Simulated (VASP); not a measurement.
Input of a VASP 6.6.1 run:

INCAR

```
SYSTEM = FeO
PREC     = Accurate       ! precision mode
ENCUT    = 520            ! plane-wave cutoff, eV
EDIFF    = 1E-7           ! SCF threshold, eV
ISMEAR   = 0              ! smearing method
SIGMA    = 0.05           ! smearing width, eV
LREAL    = .False.        ! projectors in reciprocal space
LASPH    = .True.         ! aspherical terms in the spheres
NELM     = 150            ! most SCF steps
ALGO     = Normal         ! electronic algorithm
ISIF     = 2              ! what is computed and relaxed
LWAVE    = .False.        ! write WAVECAR
LCHARG   = .False.        ! write CHGCAR
LMAXMIX  = 4              ! l up to which the mixer works
LDAU     = .True.         ! DFT+U
LDAUTYPE = 2            
LDAUL    = 2 -1           ! shell
LDAUU    = 4 0            ! U, eV
LDAUJ    = 0 0          
LDAUPRINT= 1            
GGA      = PE             ! functional
NBANDS   = 14             ! bands
```

The input KPOINTS:

```
regular mesh
0
Gamma
  10 10 10
  0 0 0
```

File POSCAR:

```
FeO
1.0
    0.0000000000      2.3733177188      2.3733177188
    2.3733177188      0.0000000000      2.3733177188
    2.3733177188      2.3733177188      0.0000000000
Fe O
1 1
Direct
    0.0000000000      0.0000000000      0.0000000000
    0.2500000000      0.2500000000      0.2500000000
```

Potentials or basis: VASP PAW PBE potentials, release 64 (Fe, O).

Run with:

```bash
$ cat potpaw_PBE.64/Fe/POTCAR potpaw_PBE.64/O/POTCAR > POTCAR
$ mpirun -np 1 vasp_std > vasp.out
```

**Question.** What does it give for the band gap on the k mesh?

**Answer.** Zero (band 7 reaches 3.85 eV, above the bottom of band 8 at 3.13 eV).

**Question.** Predict the pressure.

**Answer.** -27.6 GPa.

Eigenvalues of the final occupation matrices:
```tsv
site	spin	trace	eigenvalues
site 1 d	1	3.13	0.42 0.42 0.42 0.94 0.94
site 1 d	2	3.13	0.42 0.42 0.42 0.94 0.94
```

Caveat: the run has no spin polarisation; U without spin polarisation on a metal has little footing. Spin polarisation is off, so any magnetic state and its effect on volume and gap are missing.

The PBE+U single point behind this (2 atoms in its input) took 15 s of wall time on one MPI rank of AMD EPYC 9R45 (Zen 5). The host was shared with other jobs.
